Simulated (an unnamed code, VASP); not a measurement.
**Si3C2: VASP beside the unnamed code**

Contents of INCAR:

```
PREC = Accurate
ENCUT = 520
EDIFF = 1E-6
ISMEAR = 0
SIGMA = 0.1
LREAL = F
LASPH = T
NELM = 150
ALGO = Normal
ISIF = 2
LWAVE = F
LCHARG = F
ISPIN = 2
MAGMOM = 0 0 0 1 1
LORBIT = 11
GGA = PE
NBANDS = 22
```

KPOINTS

```
regular mesh
0
Gamma
  6 6 6
```

POSCAR

```
Si3C2
1.0
    1.4824300481      0.8558813873      6.5705842004
   -1.4824300481      0.8558813873      6.5705842004
    0.0000000000     -1.7117627747      6.5705842004
Si C
3 2
Direct
    0.2837873339      0.2837873339      0.2837873339
    0.5000000000      0.5000000000      0.5000000000
    0.7162126661      0.7162126661      0.7162126661
    0.8969883632      0.8969883632      0.8969883632
    0.1030116368      0.1030116368      0.1030116368
```

Input for the unnamed code:

```yaml
crystal:
  lattice:
    - [1.4824300481, 0.8558813873, 6.5705842004]
    - [-1.4824300481, 0.8558813873, 6.5705842004]
    - [0.0, -1.7117627747, 6.5705842004]
  atoms:
    - { symbol: Si, position: [0.2837873339, 0.2837873339, 0.2837873339] }
    - { symbol: Si, position: [0.5, 0.5, 0.5] }
    - { symbol: Si, position: [0.7162126661, 0.7162126661, 0.7162126661] }
    - { symbol: C, position: [0.8969883632, 0.8969883632, 0.8969883632], spin: 1.0 }
    - { symbol: C, position: [0.1030116368, 0.1030116368, 0.1030116368], spin: 1.0 }
basis:
  ecutwfc: 420
kpoints:
  mp_grid: { grid: [6, 6, 6] }
hamiltonian:
  xc: pbe
scf:
  occupations: { method: gaussian, width: 0.1 }
  lower_state_search: "off"
output:
  forces: true
  stress: true
  eigenvalues: true
  populations: true
magnetization:
  spin_polarized: true
```

Alike in both runs: task single point; functional PBE; k mesh 6 × 6 × 6; occupations gaussian, width 0.1 eV; collinear spin.

|  | VASP | unnamed code |
| --- | --- | --- |
| version | VASP 6.6.1 | unnamed code |
| potentials or method | VASP PAW PBE potentials, release 64 (Si, C) | scalar-relativistic, plane waves, PAW |
| plane-wave cutoff (eV) | 520 | 420 |
| valence electrons in the cell | 20 | 20 |

The unnamed code gave:

* gap on the k mesh at the Fermi level (eV): none
* pressure (GPa): 0.2
* traceless stress, the component that is largest in VASP (GPa): 0.19
* rms of the force components (eV/Å): 0.006
* net moment per atom (μB): 0.00

Task: Which values does VASP return?

Result: gap on the k mesh at the Fermi level (eV): none; pressure (GPa): 0.3; traceless stress, the component that is largest in VASP (GPa): 0.12; rms of the force components (eV/Å): 0.003; net moment per atom (μB): 0.00.

Atom by atom the forces differ by 0.004 eV/Å (rms over components). A gap of «none» marks a metal or a gap that the smearing closes. The unnamed code's warnings: seeded moment not kept.

The k mesh is coarse, so the values compare programs but aren't converged.

Run times:

- unnamed code: 8.5 s of wall time on 1 thread of an Intel Xeon at 2.7 GHz, started by `dft run input.yaml --threads 1 --pin off --max-ram 2560MiB --backend cpu --events-out ev --progress --plain --runs-dir out`.

Each run was timed once on a host shared with other jobs, which can slow it. A run may also have computed things that aren't shown. The unnamed code was a development build. These times show the scale of the cost.
